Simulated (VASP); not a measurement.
# Sr2C (Fm-3m) in VASP: single point with HSE06

Aim: the single point of Sr2C with HSE06.

Program: VASP 6.6.1. These are calculated values, not measurements. Logs are shortened: lines on timing, memory, paths and dates and some standing lists are left out, and cuts for length are marked.

### 1 The cell of the first run

It takes space group Fm-3m (No. 225, cubic). Conventional cell: a = 6.732 Å, b = 6.732 Å, c = 6.732 Å, α = 90.00°, β = 90.00°, γ = 90.00°. C (site symmetry m-3m) has 8 Sr at 2.92 Å within 3.8 Å. Sr (site symmetry -43m) has 4 C at 2.92 Å and 6 Sr at 3.37 Å within 3.8 Å.

### 2 Single point, HSE06

The input, POSCAR:

```
Sr2C
1.0
    0.0000000000      3.3661527875      3.3661527875
    3.3661527875      0.0000000000      3.3661527875
    3.3661527875      3.3661527875      0.0000000000
C Sr
1 2
Direct
    0.0000000000      0.0000000000      0.0000000000
    0.2500000000      0.2500000000      0.2500000000
    0.7500000000      0.7500000000      0.7500000000
```

The input, INCAR.step1:

```
PREC = Accurate
ENCUT = 520
EDIFF = 1E-5
ISMEAR = -1
SIGMA = 0.02
LREAL = F
LASPH = T
NELM = 100
ALGO = Normal
ISIF = 2
LWAVE = T
GGA = PE
NBANDS = 19
```

The input, INCAR.step2:

```
PREC = Accurate
ENCUT = 520
EDIFF = 1E-6
ISMEAR = -1
SIGMA = 0.02
LREAL = F
LASPH = T
NELM = 100
ALGO = Normal
ISIF = 2
LWAVE = F
LCHARG = T
GGA = PE
LHFCALC = T
HFSCREEN = 0.2079
PRECFOCK = Normal
LELF = T
LVHAR = T
ISTART = 1
NBANDS = 19
```

The input, KPOINTS:

```
regular mesh
0
Gamma
  4 4 4
```

Potentials or basis: VASP PAW PBE potentials, release 64 (C, Sr_sv).

Command:

```sh
cat potpaw_PBE.64/C/POTCAR potpaw_PBE.64/Sr_sv/POTCAR > POTCAR
cp INCAR.step1 INCAR
mpirun -np 1 vasp_std > vasp.out
cp INCAR.step2 INCAR
mpirun -np 1 vasp_std > vasp.out
```

OUTCAR:

```text
PREC = Accurate
   ENCUT = 520
   EDIFF = 1E-6
   ISMEAR = -1
   LREAL = F
   LASPH = T
   NELM = 100
   ISIF = 2
   GGA = PE
   LHFCALC = T
   HFSCREEN = 0.2079
   PRECFOCK = Normal
   ISTART = 1

 ion  position               nearest neighbor table
   1  0.000  0.000  0.000-   3 2.92   3 2.92   3 2.92   2 2.92   3 2.92   2 2.92   2 2.92   2 2.92

   2  0.250  0.250  0.250-   1 2.92   1 2.92   1 2.92   1 2.92   3 3.37   3 3.37   3 3.37   3 3.37
                             3 3.37   3 3.37
   3  0.750  0.750  0.750-   1 2.92   1 2.92   1 2.92   1 2.92   2 3.37   2 3.37   2 3.37   2 3.37
                             2 3.37   2 3.37

  LATTYP: Found a face centered cubic cell.
 ALAT       =     6.7323055750

  Lattice vectors:

 A1 = (   0.0000000000,   3.3661527875,   3.3661527875)
 A2 = (   3.3661527875,   0.0000000000,   3.3661527875)
 A3 = (   3.3661527875,   3.3661527875,   0.0000000000)

Analysis of symmetry for initial positions (statically):
=====================================================================
 Subroutine PRICEL returns:
 Original cell was already a primitive cell.

 Routine SETGRP: Setting up the symmetry group for a
 face centered cubic supercell.

 Subroutine GETGRP returns: Found 48 space group operations
 (whereof 48 operations were pure point group operations)
 out of a pool of 48 trial point group operations.

The static configuration has the point symmetry O_h .

Analysis of symmetry for dynamics (positions and initial velocities):
=====================================================================
 Subroutine PRICEL returns:
 Original cell was already a primitive cell.

 Routine SETGRP: Setting up the symmetry group for a
 face centered cubic supercell.

 Subroutine GETGRP returns: Found 48 space group operations
 (whereof 48 operations were pure point group operations)
 out of a pool of 48 trial point group operations.

The dynamic configuration has the point symmetry O_h .

 Subroutine INISYM returns: Found 48 space group operations
 (whereof 48 operations are pure point group operations),
 and found     1 'primitive' translations

----------------------------------------------------------------------------------------

                                     Primitive cell

  volume of cell :      76.2837

  direct lattice vectors                    reciprocal lattice vectors
     0.000000000  3.366152787  3.366152787    -0.148537524  0.148537524  0.148537524
     3.366152787  0.000000000  3.366152787     0.148537524 -0.148537524  0.148537524
     3.366152787  3.366152787  0.000000000     0.148537524  0.148537524 -0.148537524

  length of vectors
     4.760458925  4.760458925  4.760458925     0.257274538  0.257274538  0.257274538

  position of ions in fractional coordinates (direct lattice)
     0.000000000  0.000000000  0.000000000
     0.250000000  0.250000000  0.250000000
     0.750000000  0.750000000  0.750000000

  ion indices of the primitive-cell ions
   primitive index   ion index
                 1           1
                 2           2
                 3           3

----------------------------------------------------------------------------------------

 KPOINTS: regular mesh

Automatic generation of k-mesh.
 Grid dimensions read from file:
 generate k-points for:    4    4    4

 Generating k-lattice:

  Cartesian coordinates                     Fractional coordinates (reciprocal lattice)
    -0.037134381  0.037134381  0.037134381     0.250000000  0.000000000  0.000000000
     0.037134381 -0.037134381  0.037134381     0.000000000  0.250000000  0.000000000
     0.037134381  0.037134381 -0.037134381     0.000000000  0.000000000  0.250000000

  Length of vectors
     0.064318635  0.064318635  0.064318635

  Shift w.r.t. Gamma in fractional coordinates (k-lattice)
     0.000000000  0.000000000  0.000000000

 Subroutine IBZKPT returns following result:
 ===========================================

 Found      8 irreducible k-points:

 Following reciprocal coordinates:
            Coordinates               Weight
  0.000000  0.000000  0.000000      1.000000
  0.250000  0.000000  0.000000      8.000000
  0.500000  0.000000  0.000000      4.000000
  0.250000  0.250000  0.000000      6.000000
  0.500000  0.250000  0.000000     24.000000
 -0.250000  0.250000  0.000000     12.000000
  0.500000  0.500000  0.000000      3.000000
 -0.250000  0.500000  0.250000      6.000000
   k-points           NKPTS =      8   k-points in BZ     NKDIM =     64   number of bands    NBANDS=     19
   number of dos      NEDOS =    301   number of ions     NIONS =      3
   total plane-waves  NPLWV =  46656
   dimension x,y,z NGX =    36 NGY =   36 NGZ =   36
   dimension x,y,z NGXF=    72 NGYF=   72 NGZF=   72
   ions per type =               1   2
   NGX,Y,Z   is equivalent  to a cutoff of  12.57, 12.57, 12.57 a.u.
   NGXF,Y,Z  is equivalent  to a cutoff of  25.14, 25.14, 25.14 a.u.
 SYSTEM =  unknown system
   PREC   = accura    normal or accurate (medium, high low for compatibility)
   ISTART =      1    job   : 0-new  1-cont  2-samecut
   ICHARG =      0    charge: 1-file 2-atom 10-const
   ISPIN  =      1    spin polarized calculation?
   LNONCOLLINEAR =      F non collinear calculations
   LSORBIT =      F    spin-orbit coupling
   LASPH  =      T    aspherical Exc in radial PAW
   ENCUT  =  520.0 eV  38.22 Ry    6.18 a.u.   8.85  8.85  8.85*2*pi/ulx,y,z
   NELM   =    100;   NELMIN=  2; NELMDL=  0     # of ELM steps
   EDIFF  = 0.1E-05   stopping-criterion for ELM
   LREAL  =      F    real-space projection
   EDIFFG = 0.1E-04   stopping-criterion for IOM
   NSW    =      0    number of steps for IOM
   IBRION =     -1    ionic relax: 0-MD 1-quasi-New 2-CG
   NFREE  =      0    steps in history (QN), initial steepest desc. (CG)
   ISIF   =      2    stress and relaxation
   ISYM   =      3    0-nonsym 1-usesym 2-fastsym
   POTIM  = 0.5000    time-step for ionic-motion
   TEBEG  =    0.0;   TEEND  =   0.0 temperature during run
   PSTRESS=    0.0 pullay stress
   NELECT =      24.0000    total number of electrons
   NUPDOWN=      -1.0000    fix difference up-down
   EMIN   =  10.00;   EMAX   =-10.00  energy-range for DOS
   EFERMI =   0.00;   METHOD = LEGACY
   ISMEAR =    -1;   SIGMA  =   0.02  broadening in eV -4-tet -1-fermi 0-gaus
   EFERMI_NEDOS =   21; number of points for ismear=-14 and -15
   IALGO  =     38    algorithm
   IMIX   =      1    mixing-type and parameters
     AMIX     =   0.40;   BMIX     =  1.00
     AMIX_MAG =   1.60;   BMIX_MAG =  1.00
  volume/ion in A,a.u.               =      25.43       171.60
  Fermi-wavevector in a.u.,A,eV,Ry     =   1.113443  2.104103 16.867903  1.239756
  Thomas-Fermi vector in A             =   2.250028
   LORBIT       =      0    0 simple, 1 ext, 2 COOP (PROOUT), +10 PAW based schemes
   GGA     = PE    functional components
   LHFCALC =     T    Hartree Fock is set to
   PRECFOCK=normal    Normal, Fast or Accurate (Low or Medium for compatibility)
   ENCUT4O =  -1.0   cutoff for four orbital integrals eV
   NKREDX  =     1    reduce k-point grid by
   NKREDY  =     1    reduce k-point grid by
   NKREDZ  =     1    reduce k-point grid by
   AEXX    =    0.2500 exact exchange contribution
   HFSCREEN=    0.2079 screening length (either q_TF or 0.3 A-1)
   HFSCREENC=   0.2079 screening length for correlation (either q_TF or 0.3 A-1)
   ENCUTFOCK=  -1.0 apply spherical cutoff to Coloumb kernel
   IVDW    =     0    specifies the selected vdW correction
   LEPSILON=     F    determine dielectric tensor
   LRPA    =     F    only Hartree local field effects (RPA)
 non-spin polarized calculation
  energy-cutoff  :      520.00
  volume of cell :       76.28
 maximum number of plane-waves:      2085
  NGX = 28; NGY = 28; NGZ = 28

 number of electron      24.0000000 magnetization

 Free energy of the ion-electron system (eV)
  ---------------------------------------------------
  ext. energy  EPLUGINS =         0.00000000
  ---------------------------------------------------
  free energy    TOTEN  =       -11.76915440 eV

  energy without entropy =      -11.76914873  energy(sigma->0) =      -11.76915157

 E-fermi :   2.8449     XC(G=0):  -7.5867

 val. band max:        2.6528919123   @ k =   0.5000   0.5000   0.0000
 cond. band min:       3.0046308638   @ k =   0.0000   0.0000   0.0000
 fundamental gap:      0.3517389514
 Fermi energy:         2.8448951890

 k-point     1 :       0.0000    0.0000    0.0000
  band No.  band energies     occupation
      1     -35.3715      2.00000
      2     -35.0905      2.00000
      3     -16.3453      2.00000
      4     -16.3453      2.00000
      5     -16.3453      2.00000
      6     -15.6778      2.00000
[... 11 lines left out ...]
     18       8.8340      0.00000
     19      11.4107      0.00000

 k-point     2 :       0.2500    0.0000    0.0000
  band No.  band energies     occupation
      1     -35.3290      2.00000
      2     -35.1303      2.00000
      3     -16.3021      2.00000
      4     -16.2638      2.00000
      5     -16.2638      2.00000
      6     -15.8519      2.00000
[... 11 lines left out ...]
     18       8.5075      0.00000
     19      10.1057      0.00000

 k-point     3 :       0.5000    0.0000    0.0000
  band No.  band energies     occupation
      1     -35.2283      2.00000
      2     -35.2282      2.00000
      3     -16.1651      2.00000
      4     -16.1136      2.00000
      5     -16.0529      2.00000
      6     -16.0529      2.00000
[... 11 lines left out ...]
     18       8.0982      0.00000
     19       8.1949      0.00000

 k-point     4 :       0.2500    0.2500    0.0000
  band No.  band energies     occupation
      1     -35.3225      2.00000
      2     -35.1352      2.00000
      3     -16.4312      2.00000
      4     -16.4312      2.00000
      5     -16.2319      2.00000
      6     -15.9341      2.00000
[... 11 lines left out ...]
     18       7.9735      0.00000
     19       8.5731      0.00000

 k-point     5 :       0.5000    0.2500    0.0000
  band No.  band energies     occupation
      1     -35.2602      2.00000
      2     -35.1941      2.00000
      3     -16.5369      2.00000
      4     -16.4069      2.00000
      5     -16.3766      2.00000
      6     -15.7424      2.00000
[... 11 lines left out ...]
     18       8.6612      0.00000
     19       9.3990      0.00000

 k-point     6 :      -0.2500    0.2500    0.0000
  band No.  band energies     occupation
      1     -35.2748      2.00000
      2     -35.1811      2.00000
      3     -16.5312      2.00000
      4     -16.1864      2.00000
      5     -16.1115      2.00000
      6     -16.0256      2.00000
[... 11 lines left out ...]
     18       8.0438      0.00000
     19       8.6095      0.00000

 k-point     7 :       0.5000    0.5000    0.0000
  band No.  band energies     occupation
      1     -35.2727      2.00000
      2     -35.1793      2.00000
      3     -16.7296      2.00000
      4     -16.5144      2.00000
      5     -16.5144      2.00000
      6     -15.5785      2.00000
[... 11 lines left out ...]
     18       8.7649      0.00000
     19       8.9049      0.00000

 k-point     8 :      -0.2500    0.5000    0.2500
  band No.  band energies     occupation
      1     -35.2263      2.00000
      2     -35.2263      2.00000
      3     -16.6510      2.00000
      4     -16.5973      2.00000
      5     -16.0660      2.00000
      6     -16.0660      2.00000
[... 11 lines left out ...]
     18       7.8080      0.00000
     19       9.9300      0.00000

------------------------ aborting loop because EDIFF is reached ----------------------------------------

  FORCE on cell =-STRESS in cart. coord.  units (eV):
  Direction    XX          YY          ZZ          XY          YZ          ZX
  --------------------------------------------------------------------------------------
  -------------------------------------------------------------------------------------
  Total        0.1016938      0.1016938      0.1016938      0.0000000     -0.0000000     -0.0000000
  in kB        2.1358636      2.1358636      2.1358636      0.0000000     -0.0000000     -0.0000000
  external PRESSURE =       2.1358636 kB  Pullay stress =       0.0000000 kB

 VOLUME and BASIS-vectors are now :
 -----------------------------------------------------------------------------
  energy-cutoff  :      520.00
  volume of cell :       76.28
      direct lattice vectors                 reciprocal lattice vectors
     0.000000000  3.366152787  3.366152787    -0.148537524  0.148537524  0.148537524
     3.366152787  0.000000000  3.366152787     0.148537524 -0.148537524  0.148537524
     3.366152787  3.366152787  0.000000000     0.148537524  0.148537524 -0.148537524

 POSITION                                       TOTAL-FORCE (eV/Angst)
 -----------------------------------------------------------------------------------
      0.00000      0.00000      0.00000         0.000000      0.000000      0.000000
      1.68308      1.68308      1.68308         0.000000      0.000000      0.000000
      5.04923      5.04923      5.04923        -0.000000     -0.000000     -0.000000
 -----------------------------------------------------------------------------------
    total drift:                                0.000001     -0.000001      0.000000

  FREE ENERGIE OF THE ION-ELECTRON SYSTEM (eV)
  ---------------------------------------------------
  free  energy   TOTEN  =       -11.7691544012 eV

  energy  without entropy=      -11.7691487296  energy(sigma->0) =      -11.76915157
```

Run time: 21 min. Hardware: 1 thread of Intel Xeon Platinum 8259CL at 2.50GHz (Skylake/Cascade Lake), shared host; peak memory 0.33 GiB.

Results:

| Property | Result |
| --- | --- |
| Free energy | -11.7692 eV |
| Pressure | 0.2 GPa |
| Band gap on the k mesh | 0.35 eV (least direct gap 0.40 eV) |

Caveat: the structure was generated, so it needn't be the stable form of Sr2C; the PAW data sets were made with another functional, which shifts forces and pressure a little. A k mesh can miss the band edges.
